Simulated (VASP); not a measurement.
# Ga3Sb (P6/mmm) in VASP: relaxation of cell and atoms with PBE

Aim: the relaxation of cell and atoms of Ga3Sb with PBE.

Everything below comes from runs of VASP 6.6.1. Logs are shortened: lines on timing, memory, paths and dates and some standing lists are left out, and cuts for length are marked.

## 1. The cell of the first run

It takes space group P6/mmm (No. 191, hexagonal). Conventional cell: a = 5.084 Å, b = 5.084 Å, c = 5.732 Å, α = 90.00°, β = 90.00°, γ = 120.00°. Ga (site symmetry 6/mmm) has 2 Sb at 2.87 Å within 3.8 Å. Within 3.9 Å of Ga (site symmetry -6m2) lie 3 Ga at 2.94 Å and 3 Sb at 2.94 Å. Sb (site symmetry 6/mmm) has 8 Ga at 2.87 to 2.94 Å within 3.8 Å.

## 2. Relaxation of cell and atoms, PBE

Contents of INCAR:

```
ALGO = Normal ; EDIFF = 1E-7
EDIFFG = -0.01 ; ENCUT = 500
GGA = PE ; GGA_COMPAT = False
IBRION = 2 ; ISIF = 3
ISMEAR = 0 ; LASPH = True
LCHARG = False ; LREAL = False
LWAVE = False ; NELM = 120
NELMIN = 4 ; NSW = 100
PREC = Accurate ; SIGMA = 0.1
```

Contents of KPOINTS:

```
k-points
0
Gamma
  12 12 8
```

Contents of POSCAR:

```
Ga3Sb
1.0
    5.0838232747      0.0000000000      0.0000000000
   -2.5419116374      4.4027201043      0.0000000000
    0.0000000000      0.0000000000      5.7315761883
Ga Sb
3 1
Direct
    0.0000000000      0.0000000000      0.5000000000
    0.3333333333      0.6666666667      0.0000000000
    0.6666666667      0.3333333333      0.0000000000
    0.0000000000      0.0000000000      0.0000000000
```

Potentials or basis: VASP PAW PBE potentials, release 64 (Ga_d, Sb).

Launch:

```sh
$ cat potpaw_PBE.64/Ga_d/POTCAR potpaw_PBE.64/Sb/POTCAR > POTCAR
$ mpirun -np 1 vasp_std > vasp.out
```

OUTCAR:

```text
EDIFF = 1E-7
   EDIFFG = -0.01
   ENCUT = 500
   GGA = PE
   IBRION = 2
   ISIF = 3
   ISMEAR = 0
   LASPH = True
   LREAL = False
   NELM = 120
   NELMIN = 4
   NSW = 100
   PREC = Accurate

 ion  position               nearest neighbor table
   1  0.000  0.000  0.500-   4 2.87   4 2.87
   2  0.333  0.667  0.000-   4 2.94   4 2.94   4 2.94
   3  0.667  0.333  0.000-   4 2.94   4 2.94   4 2.94
   4  0.000  0.000  0.000-   1 2.87   1 2.87   3 2.94   2 2.94   3 2.94   2 2.94   3 2.94   2 2.94

  LATTYP: Found a hexagonal cell.
 ALAT       =     5.0838232747
 C/A-ratio  =     1.1274145222

  Lattice vectors:

 A1 = (   5.0838232747,   0.0000000000,   0.0000000000)
 A2 = (  -2.5419116374,   4.4027201043,   0.0000000000)
 A3 = (   0.0000000000,   0.0000000000,   5.7315761883)

Analysis of symmetry for initial positions (statically):
=====================================================================
 Subroutine PRICEL returns:
 Original cell was already a primitive cell.

 Routine SETGRP: Setting up the symmetry group for a
 hexagonal supercell.

 Subroutine GETGRP returns: Found 24 space group operations
 (whereof 24 operations were pure point group operations)
 out of a pool of 24 trial point group operations.

The static configuration has the point symmetry D_6h.

Analysis of symmetry for dynamics (positions and initial velocities):
=====================================================================
 Subroutine PRICEL returns:
 Original cell was already a primitive cell.

 Routine SETGRP: Setting up the symmetry group for a
 hexagonal supercell.

 Subroutine GETGRP returns: Found 24 space group operations
 (whereof 24 operations were pure point group operations)
 out of a pool of 24 trial point group operations.

The dynamic configuration has the point symmetry D_6h.

 Subroutine INISYM returns: Found 24 space group operations
 (whereof 24 operations are pure point group operations),
 and found     1 'primitive' translations

----------------------------------------------------------------------------------------

                                     Primitive cell

  volume of cell :     128.2879

  direct lattice vectors                    reciprocal lattice vectors
     5.083823275  0.000000000  0.000000000     0.196702353  0.113566156  0.000000000
    -2.541911637  4.402720104  0.000000000     0.000000000  0.227132313  0.000000000
     0.000000000  0.000000000  5.731576188     0.000000000  0.000000000  0.174472077

[... 91 lines left out ...]
   IBRION =      2    ionic relax: 0-MD 1-quasi-New 2-CG
   NFREE  =      1    steps in history (QN), initial steepest desc. (CG)
   ISIF   =      3    stress and relaxation
   ISYM   =      2    0-nonsym 1-usesym 2-fastsym
   POTIM  = 0.5000    time-step for ionic-motion
   TEBEG  =    0.0;   TEEND  =   0.0 temperature during run
   PSTRESS=    0.0 pullay stress
   NELECT =      44.0000    total number of electrons
   NUPDOWN=      -1.0000    fix difference up-down
   EMIN   =  10.00;   EMAX   =-10.00  energy-range for DOS
   EFERMI =   0.00;   METHOD = LEGACY
   ISMEAR =     0;   SIGMA  =   0.10  broadening in eV -4-tet -1-fermi 0-gaus
   EFERMI_NEDOS =   21; number of points for ismear=-14 and -15
   IALGO  =     38    algorithm
   IMIX   =      4    mixing-type and parameters
     AMIX     =   0.40;   BMIX     =  1.00
     AMIX_MAG =   1.60;   BMIX_MAG =  1.00
  volume/ion in A,a.u.               =      32.07       216.43
  Fermi-wavevector in a.u.,A,eV,Ry     =   1.145945  2.165522 17.867041  1.313190
  Thomas-Fermi vector in A             =   2.282632
   LORBIT       =      0    0 simple, 1 ext, 2 COOP (PROOUT), +10 PAW based schemes
   GGA     = PE    functional components
   LHFCALC =     F    Hartree Fock is set to
   AEXX    =    0.0000 exact exchange contribution
   IVDW    =     0    specifies the selected vdW correction
   LEPSILON=     F    determine dielectric tensor
   LRPA    =     F    only Hartree local field effects (RPA)
 conjugate gradient relaxation of ions
 non-spin polarized calculation
 Gauss-broadening in eV      SIGMA  =   0.10
  energy-cutoff  :      500.00
  volume of cell :      128.29
 maximum number of plane-waves:      3308
 NGX is ok and might be reduce to    40
   NGX = 19   NGY = 19   NGZ = 21

--------------------------------------- Ionic step        1  -------------------------------------------

 number of electron      44.0000017 magnetization

 Free energy of the ion-electron system (eV)
  ---------------------------------------------------
  ext. energy  EPLUGINS =         0.00000000
  ---------------------------------------------------
  free energy    TOTEN  =       -11.06298721 eV

  energy without entropy =      -11.05227603  energy(sigma->0) =      -11.05763162

------------------------ aborting loop because EDIFF is reached ----------------------------------------

  FORCE on cell =-STRESS in cart. coord.  units (eV):
  Direction    XX          YY          ZZ          XY          YZ          ZX
  --------------------------------------------------------------------------------------
  -------------------------------------------------------------------------------------
  Total        1.1218201      1.1218201     -0.7155941     -0.0000000      0.0000000      0.0000000
  in kB       14.0103248     14.0103248     -8.9369996     -0.0000000      0.0000000      0.0000000
  external PRESSURE =       6.3612167 kB  Pullay stress =       0.0000000 kB
[... 139 lines left out ...]
--------------------------------------- Ionic step        5  -------------------------------------------

 number of electron      44.0000008 magnetization

 Free energy of the ion-electron system (eV)
  ---------------------------------------------------
  ext. energy  EPLUGINS =         0.00000000
  ---------------------------------------------------
  free energy    TOTEN  =       -11.09106164 eV

  energy without entropy =      -11.08089205  energy(sigma->0) =      -11.08597684

 E-fermi :   3.0276     XC(G=0):  -8.4247

 val. band max:        2.9940914890   @ k =   0.0833   0.0000   0.5000
 cond. band min:       3.0363803407   @ k =   0.3333   0.1667   0.5000
 fundamental gap:      0.0422888516
 Fermi energy:         3.0276252623

 k-point     1 :       0.0000    0.0000    0.0000
  band No.  band energies     occupation
      1     -12.2540      2.00000
      2     -12.2387      2.00000
      3     -12.2387      2.00000
      4     -12.2029      2.00000
      5     -12.2029      2.00000
      6     -12.0761      2.00000
[... 685 lines left out ...]
     25       4.9079      0.00000
     26       5.4141      0.00000

 [... further k-points ...]
[... 5 lines left out ...]
  --------------------------------------------------------------------------------------
  -------------------------------------------------------------------------------------
  Total       -0.0198119     -0.0198119      0.0261078      0.0000000     -0.0000000      0.0000000
  in kB       -0.2438842     -0.2438842      0.3213869      0.0000000     -0.0000000      0.0000000
  external PRESSURE =      -0.0554605 kB  Pullay stress =       0.0000000 kB
[... 19 lines left out ...]
  FREE ENERGIE OF THE ION-ELECTRON SYSTEM (eV)
  ---------------------------------------------------
  free  energy   TOTEN  =       -11.0910616387 eV

  energy  without entropy=      -11.0808920456  energy(sigma->0) =      -11.08597684

 reached required accuracy - stopping structural energy minimisation
```

It took 27 min on 1 thread of Oxide Virtual Turin-like, shared host; peak memory 0.41 GiB.

What came out:

```
Free energy                           : -11.0911 eV
Relaxed volume                        : 32.54 Å³/atom
Relaxed cell                          : a = 5.178 Å, b = 5.178 Å, c = 5.605 Å, α = 90.00°, β = 90.00°, γ = 120.00°
Space group after relaxing (to 0.1 Å) : P6/mmm (No. 191)
Energy gained by relaxing             : 7.0 meV/atom
Ionic steps                           : 5
Pressure after relaxing               : 0.0 GPa
Band gap on the k mesh                : zero (bands 22 and 23 overlap by 1.81 eV)
```

Step by step:
```csv
step,energy change (eV),largest force (eV/Å),pressure (GPa),volume (Å³)
1,0.0000,0.0000,0.64,128.29
2,-0.0232,0.0000,-0.06,130.65
3,-0.0257,0.0000,-0.28,131.70
4,-0.0278,0.0000,-0.11,130.66
5,-0.0281,0.0000,-0.01,130.15
```

Final structure:
```
Ga Sb
1.0
     5.17812    0.00000    0.00000
    -2.58906    4.48438    0.00000
     0.00000    0.00000    5.60503
Ga Sb
3 1
Direct
  0.00000 0.00000 0.50000
  0.33333 0.66667 0.00000
  0.66667 0.33333 0.00000
  0.00000 0.00000 0.00000
```

Levels at points of the mesh, in eV from the Fermi level:
| k point | band 18 | band 19 | band 20 | band 21 | band 22 | band 23 | band 24 | band 25 | band 26 |
| --- | --- | --- | --- | --- | --- | --- | --- | --- | --- |
| (0.00, 0.00, 0.00) | -3.97 | -3.92 | -2.64 | -2.64 | -2.48 | -0.74 | -0.74 | 1.62 | 2.84 |
| (0.50, 0.00, 0.00) | -4.76 | -3.99 | -3.93 | -3.38 | 0.36 | 0.68 | 2.09 | 2.23 | 2.38 |
| (0.00, 0.00, 0.50) | -4.73 | -2.42 | -2.42 | -2.42 | -0.67 | -0.67 | 0.12 | 1.59 | 1.59 |
| (0.50, 0.00, 0.50) | -6.41 | -4.48 | -3.77 | -1.51 | 1.05 | 1.27 | 1.98 | 2.13 | 2.44 |

Caveat: spin-orbit coupling is left out, which moves the levels of the heavy elements.

The gap in the log of VASP goes by the Fermi energy; the results here count the filled bands.